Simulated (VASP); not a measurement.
# Pd (Fm-3m) in VASP: further runs

Pd is run at these levels: LDA; tasks: single point.

All numbers are computed with VASP 6.6.1; they aren't measurements. Logs are shortened: lines on timing, memory, paths and dates and some standing lists are left out, and cuts for length are marked.

### Step 1. The cell of the first run

Symmetry: Fm-3m, No. 225, cubic system. The conventional cell has a = 3.842 Å, b = 3.842 Å, c = 3.842 Å, α = 90.00°, β = 90.00°, γ = 90.00°. Within 3.6 Å of Pd (site symmetry m-3m) lie 12 Pd at 2.72 Å.

### Step 2. Single point, LDA

Input file INCAR:

```
PREC = Accurate ; ENCUT = 500
EDIFF = 1E-6 ; ISMEAR = -1
SIGMA = 0.1 ; LREAL = False
LASPH = True ; NELM = 120
ALGO = Normal ; ISIF = 2
LWAVE = False ; LCHARG = False
GGA = CA ; NBANDS = 11
GGA_COMPAT = False
```

Input file KPOINTS:

```
Automatic mesh
0
Gamma
  14 14 14
```

Input file POSCAR:

```
Pd
1.0
    0.0000000000      1.9209701598      1.9209701598
    1.9209701598      0.0000000000      1.9209701598
    1.9209701598      1.9209701598      0.0000000000
Pd
1
Direct
    0.0000000000      0.0000000000      0.0000000000
```

Potentials or basis: VASP PAW LDA potentials, release 64 (Pd).

On the command line:

```console
cat potpaw_LDA.64/Pd/POTCAR > POTCAR
mpirun -np 1 vasp_std > vasp.out
```

OUTCAR:

```text
PREC = Accurate
   ENCUT = 500
   EDIFF = 1E-6
   ISMEAR = -1
   LREAL = False
   LASPH = True
   NELM = 120
   ISIF = 2
   GGA = CA

 ion  position               nearest neighbor table
   1  0.000  0.000  0.000-

  LATTYP: Found a face centered cubic cell.
 ALAT       =     3.8419403196

  Lattice vectors:

 A1 = (   0.0000000000,   1.9209701598,   1.9209701598)
 A2 = (   1.9209701598,   0.0000000000,   1.9209701598)
 A3 = (   1.9209701598,   1.9209701598,   0.0000000000)

Analysis of symmetry for initial positions (statically):
=====================================================================
 Subroutine PRICEL returns:
 Original cell was already a primitive cell.

 Routine SETGRP: Setting up the symmetry group for a
 face centered cubic supercell.

 Subroutine GETGRP returns: Found 48 space group operations
 (whereof 48 operations were pure point group operations)
 out of a pool of 48 trial point group operations.

The static configuration has the point symmetry O_h .

Analysis of symmetry for dynamics (positions and initial velocities):
=====================================================================
 Subroutine PRICEL returns:
 Original cell was already a primitive cell.

 Routine SETGRP: Setting up the symmetry group for a
 face centered cubic supercell.

 Subroutine GETGRP returns: Found 48 space group operations
 (whereof 48 operations were pure point group operations)
 out of a pool of 48 trial point group operations.

The dynamic configuration has the point symmetry O_h .

 Subroutine INISYM returns: Found 48 space group operations
 (whereof 48 operations are pure point group operations),
 and found     1 'primitive' translations

----------------------------------------------------------------------------------------

                                     Primitive cell

  volume of cell :      14.1772

  direct lattice vectors                    reciprocal lattice vectors
     0.000000000  1.920970160  1.920970160    -0.260285147  0.260285147  0.260285147
     1.920970160  0.000000000  1.920970160     0.260285147 -0.260285147  0.260285147
     1.920970160  1.920970160  0.000000000     0.260285147  0.260285147 -0.260285147

  length of vectors
     2.716662053  2.716662053  2.716662053     0.450827099  0.450827099  0.450827099

[... 79 lines left out ...]
   LREAL  =      F    real-space projection
   EDIFFG = 0.1E-04   stopping-criterion for IOM
   NSW    =      0    number of steps for IOM
   IBRION =     -1    ionic relax: 0-MD 1-quasi-New 2-CG
   NFREE  =      0    steps in history (QN), initial steepest desc. (CG)
   ISIF   =      2    stress and relaxation
   ISYM   =      2    0-nonsym 1-usesym 2-fastsym
   POTIM  = 0.5000    time-step for ionic-motion
   TEBEG  =    0.0;   TEEND  =   0.0 temperature during run
   PSTRESS=    0.0 pullay stress
   NELECT =      10.0000    total number of electrons
   NUPDOWN=      -1.0000    fix difference up-down
   EMIN   =  10.00;   EMAX   =-10.00  energy-range for DOS
   EFERMI =   0.00;   METHOD = LEGACY
   ISMEAR =    -1;   SIGMA  =   0.10  broadening in eV -4-tet -1-fermi 0-gaus
   EFERMI_NEDOS =   21; number of points for ismear=-14 and -15
   IALGO  =     38    algorithm
   IMIX   =      4    mixing-type and parameters
     AMIX     =   0.40;   BMIX     =  1.00
     AMIX_MAG =   1.60;   BMIX_MAG =  1.00
  volume/ion in A,a.u.               =      14.18        95.67
  Fermi-wavevector in a.u.,A,eV,Ry     =   1.457284  2.753868 28.894377  2.123677
  Thomas-Fermi vector in A             =   2.574103
   LORBIT       =      0    0 simple, 1 ext, 2 COOP (PROOUT), +10 PAW based schemes
   GGA     = CA    functional components
   LHFCALC =     F    Hartree Fock is set to
   AEXX    =    0.0000 exact exchange contribution
   IVDW    =     0    specifies the selected vdW correction
   LEPSILON=     F    determine dielectric tensor
   LRPA    =     F    only Hartree local field effects (RPA)
 non-spin polarized calculation
  energy-cutoff  :      500.00
  volume of cell :       14.18
 maximum number of plane-waves:       370
   NGX =  9   NGY =  9   NGZ =  9

 number of electron      10.0000005 magnetization

 Free energy of the ion-electron system (eV)
  ---------------------------------------------------
  ext. energy  EPLUGINS =         0.00000000
  ---------------------------------------------------
  free energy    TOTEN  =        -6.52305302 eV

  energy without entropy =       -6.45527504  energy(sigma->0) =       -6.48916403

 E-fermi :  10.3025     XC(G=0): -13.7616

 val. band max:       10.2858891765   @ k =   0.4286   0.2143   0.0000
 cond. band min:      10.3030184741   @ k =   0.5000   0.1429   0.0000
 fundamental gap:      0.0171292976
 Fermi energy:        10.3025218484

 k-point     1 :       0.0000    0.0000    0.0000
  band No.  band energies     occupation
      1       2.7373      2.00000
      2       7.2252      2.00000
      3       7.2252      2.00000
      4       7.2252      2.00000
      5       8.9776      2.00000
      6       8.9776      2.00000
      7      27.4265      0.00000
      8      32.3727      0.00000
      9      32.3727      0.00000
     10      32.3727      0.00000
     11      35.8972      0.00000
[... 309 lines left out ...]
 k-point    24 :       0.2857    0.1429    0.0000
  band No.  band energies     occupation
      1       4.8997      2.00000
      2       6.4026      2.00000
      3       7.5524      2.00000
      4       8.0035      2.00000
      5       9.1099      1.99999
      6       9.5873      1.99844
      7      25.9339      0.00000
      8      29.0877      0.00000
      9      30.4445      0.00000
     10      32.2683      0.00000
     11      35.8252      0.00000

 [... further k-points ...]

------------------------ aborting loop because EDIFF is reached ----------------------------------------

  FORCE on cell =-STRESS in cart. coord.  units (eV):
  Direction    XX          YY          ZZ          XY          YZ          ZX
  --------------------------------------------------------------------------------------
  -------------------------------------------------------------------------------------
  Total        0.0337898      0.0337898      0.0337898      0.0000000      0.0000000      0.0000000
  in kB        3.8186034      3.8186034      3.8186034      0.0000000      0.0000000      0.0000000
  external PRESSURE =       3.8186034 kB  Pullay stress =       0.0000000 kB

 VOLUME and BASIS-vectors are now :
 -----------------------------------------------------------------------------
  energy-cutoff  :      500.00
  volume of cell :       14.18
      direct lattice vectors                 reciprocal lattice vectors
     0.000000000  1.920970160  1.920970160    -0.260285147  0.260285147  0.260285147
     1.920970160  0.000000000  1.920970160     0.260285147 -0.260285147  0.260285147
     1.920970160  1.920970160  0.000000000     0.260285147  0.260285147 -0.260285147

 POSITION                                       TOTAL-FORCE (eV/Angst)
 -----------------------------------------------------------------------------------
      0.00000      0.00000      0.00000         0.000000     -0.000000      0.000000
 -----------------------------------------------------------------------------------
    total drift:                                0.000000      0.000000      0.000000

  FREE ENERGIE OF THE ION-ELECTRON SYSTEM (eV)
  ---------------------------------------------------
  free  energy   TOTEN  =        -6.5230530235 eV

  energy  without entropy=       -6.4552750375  energy(sigma->0) =       -6.48916403
```

OSZICAR:

```text
N       E                     dE             d eps       ncg     rms          rms(c)
DAV:   1     0.398984127916E+02    0.39898E+02   -0.51082E+03  2328   0.831E+02
DAV:   2    -0.633562721523E+01   -0.46234E+02   -0.44166E+02  2534   0.180E+02
DAV:   3    -0.687904798453E+01   -0.54342E+00   -0.54213E+00  2760   0.210E+01
DAV:   4    -0.688114353589E+01   -0.20956E-02   -0.20953E-02  2818   0.137E+00
DAV:   5    -0.688116337484E+01   -0.19839E-04   -0.19839E-04  3015   0.123E-01    0.914E+00
DAV:   6    -0.654347025394E+01    0.33769E+00   -0.13301E+00  2852   0.944E+00    0.435E+00
DAV:   7    -0.652873740509E+01    0.14733E-01   -0.32600E-02  3037   0.114E+00    0.222E+00
DAV:   8    -0.652312150373E+01    0.56159E-02   -0.28073E-03  2850   0.553E-01    0.117E-01
DAV:   9    -0.652304907398E+01    0.72430E-04   -0.42456E-04  2971   0.175E-01    0.194E-02
DAV:  10    -0.652305318569E+01   -0.41117E-05   -0.75883E-06  2878   0.263E-02    0.119E-02
DAV:  11    -0.652305302348E+01    0.16220E-06   -0.22992E-07  1999   0.485E-03
   1 F= -.65230530E+01 E0= -.64891640E+01  d E =-.677780E-01
```

Run time: 11 s. Hardware: 1 thread of Intel Xeon 8259CL, shared host; peak memory 0.13 GiB.

What came out:

```
Free energy            : -6.5231 eV
Pressure               : 0.4 GPa
Band gap on the k mesh : zero (bands 5 and 6 overlap by 1.71 eV)
```

Levels at points of the mesh, in eV from the Fermi level:
| k point | band 1 | band 2 | band 3 | band 4 | band 5 | band 6 | band 7 | band 8 | band 9 | band 10 |
| --- | --- | --- | --- | --- | --- | --- | --- | --- | --- | --- |
| (0.00, 0.00, 0.00) | -7.57 | -3.08 | -3.08 | -3.08 | -1.32 | -1.32 | 17.12 | 22.07 | 22.07 | 22.07 |
| (0.50, 0.00, 0.00) | -5.69 | -3.12 | -3.12 | -0.03 | -0.03 | 0.84 | 7.56 | 16.51 | 21.29 | 21.29 |
| (0.50, 0.50, 0.00) | -5.80 | -5.50 | -0.05 | 0.30 | 0.30 | 3.23 | 11.12 | 13.26 | 13.26 | 22.09 |

### Step 3. Single point, LDA

Input file INCAR:

```
SYSTEM = Pd
PREC = Accurate
ENCUT = 500
EDIFF = 1E-6
ISMEAR = -1
SIGMA = 0.1
LREAL = .False.
LASPH = .True.
NELM = 120
ALGO = Normal
ISIF = 2
LWAVE = .False.
LCHARG = .False.
GGA = CA
NBANDS = 11
GGA_COMPAT = .False.
```

Input file KPOINTS:

```
regular mesh
0
Gamma
  23 23 23
  0 0 0
```

POSCAR is that of step 2.

Potentials or basis: VASP PAW LDA potentials, release 64 (Pd).

On the command line:

```console
cat potpaw_LDA.64/Pd/POTCAR > POTCAR
mpirun -np 1 vasp_std > vasp.out
```

Run time: 30 s. Hardware: 1 thread of Intel Xeon 8259CL, shared host; peak memory 0.16 GiB.

Results (log left out):

```yaml
Free_energy: -6.5289 eV
Pressure: 0.2 GPa
Band_gap_on_the_k_mesh: zero (bands 5 and 6 overlap by 1.69 eV)
```

Levels at points of the mesh, in eV from the Fermi level:
```
           k point  band 2  band 3  band 4  band 5  band 6  band 7  band 8  band 9
(0.00, 0.00, 0.00)   -3.08   -3.08   -3.08   -1.33   -1.33   17.12   22.06   22.06
```

### Step 4. Single point, LDA, non-collinear spin, typed start, spin-orbit coupling

Input file INCAR:

```
PREC = Accurate ; ENCUT = 500
EDIFF = 1E-6 ; ISMEAR = -1
SIGMA = 0.05 ; LREAL = F
LASPH = T ; NELM = 200
ALGO = Normal ; ISIF = 2
LWAVE = F ; LCHARG = T
MAGMOM = 0 0 0.5 ; LORBIT = 11
LSORBIT = T ; GGA_COMPAT = F
LORBMOM = T ; LMAXMIX = 4
LVHAR = T ; NBANDS = 21
```

Input file KPOINTS:

```
regular mesh
0
Gamma
  14 14 14
```

Input file POSCAR:

```
Pd
1.0
    0.0000000000      1.9202770988      1.9202770988
    1.9202770988      0.0000000000      1.9202770988
    1.9202770988      1.9202770988      0.0000000000
Pd
1
Direct
    0.0000000000      0.0000000000      0.0000000000
```

Potentials or basis: VASP PAW LDA potentials, release 64 (Pd).

On the command line:

```console
cat potpaw_LDA.64/Pd/POTCAR > POTCAR
mpirun -np 1 vasp_ncl > vasp.out
```

OUTCAR:

```text
PREC = Accurate
   ENCUT = 500
   EDIFF = 1E-6
   ISMEAR = -1
   LREAL = F
   LASPH = T
   NELM = 200
   ISIF = 2
   LORBIT = 11
   LSORBIT = T

 ion  position               nearest neighbor table
   1  0.000  0.000  0.000-

  LATTYP: Found a face centered cubic cell.
 ALAT       =     3.8405541976

  Lattice vectors:

 A1 = (   0.0000000000,   1.9202770988,   1.9202770988)
 A2 = (   1.9202770988,   0.0000000000,   1.9202770988)
 A3 = (   1.9202770988,   1.9202770988,   0.0000000000)

Analysis of symmetry for initial positions (statically):
=====================================================================
 Subroutine PRICEL returns:
[... 821 lines left out ...]
  1         0.000   0.004   0.004
 ----------------------------------------
            0.000   0.004   0.004

 Spin-Orbit-Coupling matrix elements

 Ion:    1  E_soc:     -0.0881090
 l=   1
     0.0000000    -0.0028333    -0.0028334
    -0.0028333     0.0000000    -0.0028333
    -0.0028334    -0.0028333     0.0000000
 l=   2
     0.0000000    -0.0023430     0.0000000    -0.0023430    -0.0095090
    -0.0023430     0.0000000    -0.0071312    -0.0023427    -0.0023772
     0.0000000    -0.0071312     0.0000000    -0.0071312     0.0000000
    -0.0023430    -0.0023427    -0.0071312     0.0000000    -0.0023772
    -0.0095090    -0.0023772     0.0000000    -0.0023772     0.0000000
 l=   3
     0.0000000     0.0000000     0.0000000     0.0000000     0.0000000     0.0000000     0.0000000
     0.0000000     0.0000000     0.0000000     0.0000000     0.0000000     0.0000000     0.0000000
     0.0000000     0.0000000     0.0000000     0.0000000     0.0000000     0.0000000     0.0000000
     0.0000000     0.0000000     0.0000000     0.0000000     0.0000000     0.0000000     0.0000000
     0.0000000     0.0000000     0.0000000     0.0000000     0.0000000     0.0000000     0.0000000
     0.0000000     0.0000000     0.0000000     0.0000000     0.0000000     0.0000000     0.0000000
     0.0000000     0.0000000     0.0000000     0.0000000     0.0000000     0.0000000     0.0000000

 total charge

# of ion       s       p       d       tot
------------------------------------------
    1        0.514   0.531   8.483   9.528

 magnetization (x)

# of ion       s       p       d       tot
------------------------------------------
    1        0.000   0.000   0.000   0.000

 magnetization (y)

# of ion       s       p       d       tot
------------------------------------------
    1        0.000   0.000   0.000   0.000

 magnetization (z)

# of ion       s       p       d       tot
------------------------------------------
    1        0.000  -0.000   0.030   0.031
```

OSZICAR:

```text
N       E                     dE             d eps       ncg     rms          rms(c)
DAV:   1     0.565130683687E+02    0.56513E+02   -0.47173E+03 15800   0.893E+02
DAV:   2    -0.550949280272E+01   -0.62023E+02   -0.57794E+02 17840   0.228E+02
DAV:   3    -0.687895390959E+01   -0.13695E+01   -0.13564E+01 18327   0.360E+01
DAV:   4    -0.688793325670E+01   -0.89793E-02   -0.89773E-02 19466   0.295E+00
DAV:   5    -0.688806413204E+01   -0.13088E-03   -0.13087E-03 20225   0.364E-01    0.935E+00
DAV:   6    -0.655856530788E+01    0.32950E+00   -0.51041E-01 19342   0.991E+00    0.449E+00
DAV:   7    -0.654366277111E+01    0.14903E-01   -0.21781E-02 21460   0.129E+00    0.232E+00
DAV:   8    -0.653840696594E+01    0.52558E-02   -0.18864E-03 19357   0.486E-01    0.970E-01
DAV:   9    -0.653835840029E+01    0.48566E-04   -0.12708E-04 20336   0.142E-01    0.917E-02
DAV:  10    -0.653840209574E+01   -0.43695E-04   -0.30626E-05 19959   0.633E-02    0.605E-02
DAV:  11    -0.653848250056E+01   -0.80405E-04   -0.51160E-05 19452   0.879E-02    0.388E-02
DAV:  12    -0.653851450715E+01   -0.32007E-04   -0.21701E-05 19631   0.545E-02    0.214E-02
DAV:  13    -0.653853455987E+01   -0.20053E-04   -0.16127E-05 19545   0.491E-02    0.962E-03
DAV:  14    -0.653854091875E+01   -0.63589E-05   -0.26530E-06 19961   0.173E-02    0.364E-03
DAV:  15    -0.653853743266E+01    0.34861E-05   -0.64737E-07 13441   0.103E-02    0.227E-03
DAV:  16    -0.653853999328E+01   -0.25606E-05   -0.34646E-07 13526   0.782E-03    0.153E-03
DAV:  17    -0.653853884100E+01    0.11523E-05   -0.68270E-08 13496   0.353E-03    0.315E-04
DAV:  18    -0.653853899885E+01   -0.15784E-06   -0.14676E-09 13406   0.469E-04
   1 F= -.65385390E+01 E0= -.65277757E+01  d E =-.215266E-01  mag=     0.0000     0.0000     0.0311
```

stdout:

```text
POSCAR found type information on POSCAR Pd
 POSCAR found :  1 types and       1 ions
 scaLAPACK will be used
 LDA part: xc-table for (Slater(with rela. corr.)+CA(PZ))
 , standard interpolation
 POSCAR, INCAR and KPOINTS ok, starting setup
 FFT: planning ... GRIDC
 FFT: planning ... GRID_SOFT
 FFT: planning ... GRID
 WAVECAR not read
 entering main loop
```

It took 3.9 min on 1 thread of Intel Xeon (Emerald Rapids), shared host; peak memory 0.26 GiB.

Results:

```yaml
Free_energy: -6.5385 eV
Pressure: 0.5 GPa
Net_moment: 0.03 μB per cell
Valence_electrons_inside_the_program's_atomic_spheres: Pd 9.53
```

Moments on the atoms (μB; x, y, z):
```
Pd  0.00 0.00 0.03
```

### Step 5. Summary

```csv
spin,cell,k mesh,smearing,gap on the mesh (eV),pressure (GPa)
off,"a = 2.717 Å, angles 60.0°, 1 atom",14 × 14 × 14,fermi-dirac 0.1 eV,none,0.4
off,"a = 2.717 Å, angles 60.0°, 1 atom",23 × 23 × 23,fermi-dirac 0.1 eV,none,0.2
"non-collinear, typed start, SOC","a = 2.716 Å, angles 60.0°, 1 atom",14 × 14 × 14,fermi-dirac 0.05 eV,-,0.5
```

Alike in all rows: task single point; level LDA; potentials or basis VASP PAW LDA potentials, release 64 (Pd); cutoff (eV) 500.

Absolute energies hang on the potentials; compare differences alone.
